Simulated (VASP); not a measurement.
LaNbF2, 4 atoms in the cell. It takes space group P6/mmm (No. 191, hexagonal). Conventional cell: a = 3.973 Å, b = 3.973 Å, c = 5.608 Å, α = 90.00°, β = 90.00°, γ = 120.00°. Within 3.7 Å of La (site symmetry 6/mmm) lie 2 Nb at 2.80 Å and 12 F at 3.62 Å. Within 3.0 Å of Nb (site symmetry 6/mmm) lie 6 F at 2.29 Å and 2 La at 2.80 Å. F (site symmetry -6m2) has 3 Nb at 2.29 Å and 3 F at 2.29 Å within 3.0 Å. The cell was generated, and may not be a known phase.

| Item | Value |
| --- | --- |
| Program | VASP 6.6.1 |
| Task | single point |
| Functional | PBE |
| Potentials or basis | VASP PAW PBE potentials, release 64 (La, Nb_sv, F) |
| Cutoff | 600 eV |
| k mesh | 6 × 6 × 4 |
| Occupations | gaussian, width 0.2 eV |
| Spin | no spin polarisation |
| Dipole correction | no |
| Further INCAR settings | ALGO = Normal; EDIFF = 1e-06; NBANDS = 27 |

Potentials or basis: VASP PAW PBE potentials, release 64 (La, Nb_sv, F).

Command:

```sh
$ cat potpaw_PBE.64/La/POTCAR potpaw_PBE.64/Nb_sv/POTCAR potpaw_PBE.64/F/POTCAR > POTCAR
$ mpirun -np 1 vasp_std > vasp.out
```

Hardware: 1 thread of Intel Xeon 8481C, with other jobs on the host.

Q: How long does it take, and how much memory?

A: Wall time 72 s on 1 thread of Intel Xeon 8481C, with other jobs on the host, peak memory 0.26 GiB. Counts: scf iterations 15, k points 21.
